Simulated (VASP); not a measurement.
Set up this calculation in VASP 6.6.1, as the native input.

| Item | Value |
| --- | --- |
| Task | relaxation of cell and atoms |
| Functional | PBE |
| Potentials or basis | VASP PAW PBE potentials, release 64 (In_d, Si, S) |
| Cutoff | 500 eV |
| k mesh | 4 × 4 × 3 |
| Occupations | gaussian, width 0.15 eV |
| Spin | no spin polarisation |
| Dipole correction | no |
| Further INCAR settings | ALGO = Normal; EDIFF = 1e-07; IBRION = 2; EDIFFG = -0.08; NSW = 36; ISIF = 3 |

The structure of In2SiS lies in POSCAR:

```
In2SiS
1.0
    4.4604026100      0.0000000000      0.0000000000
   -2.2302013000      3.8628219700      0.0000000000
    0.0000000000      0.0000000000      5.7031889400
In Si S
2 1 1
Direct
    0.3333333300      0.6666666700      0.5000000000
    0.6666666700      0.3333333300      0.5000000000
    0.0000000000      0.0000000000      0.0000000000
    0.0000000000      0.0000000000      0.5000000000
```

The cell was generated, and may not be a known phase.

The input as run:

INCAR

```
SYSTEM = In2SiS
PREC = Accurate ; ENCUT = 500
EDIFF = 1E-7 ; ISMEAR = 0
SIGMA = 0.15 ; LREAL = .FALSE.
LASPH = .TRUE. ; NELM = 120
ALGO = Normal ; ISIF = 3
LWAVE = .FALSE. ; LCHARG = .FALSE.
GGA = PE ; IBRION = 2
NSW = 36 ; EDIFFG = -0.08
GGA_COMPAT = .FALSE. ; NELMIN = 4
```

KPOINTS

```
Automatic mesh
0
G
  4 4 3
  0 0 0
```

Potentials or basis: VASP PAW PBE potentials, release 64 (In_d, Si, S).

Launch:

```console
$ cat potpaw_PBE.64/In_d/POTCAR potpaw_PBE.64/Si/POTCAR potpaw_PBE.64/S/POTCAR > POTCAR
$ mpirun -np 1 vasp_std > vasp.out
```

Results of the run:

- Relaxed volume: 31.03 Å³/atom
- Relaxed cell: a = 5.490 Å, b = 5.490 Å, c = 4.756 Å, α = 90.00°, β = 90.00°, γ = 120.00°
- Space group after relaxing (to 0.1 Å): P6/mmm (No. 191)
- Energy gained by relaxing: 1028.3 meV/atom
- Ionic steps: 8
- Pressure after relaxing: -0.3 GPa
- Band gap on the k mesh: zero (bands 18 and 19 overlap by 1.57 eV)

Caveat: the k points lie up to 0.44 Å⁻¹ apart in the final cell, too coarse for converged energies and pressures of a metal; the volume moved by over 15 % at a fixed basis, so the end points are rough; spin-orbit coupling is left out, which moves the levels of the heavy elements.

Wall time 3.2 min on 1 thread of Intel(R) Xeon(R) Processor (Emerald Rapids), on a shared host, peak memory 0.24 GiB.
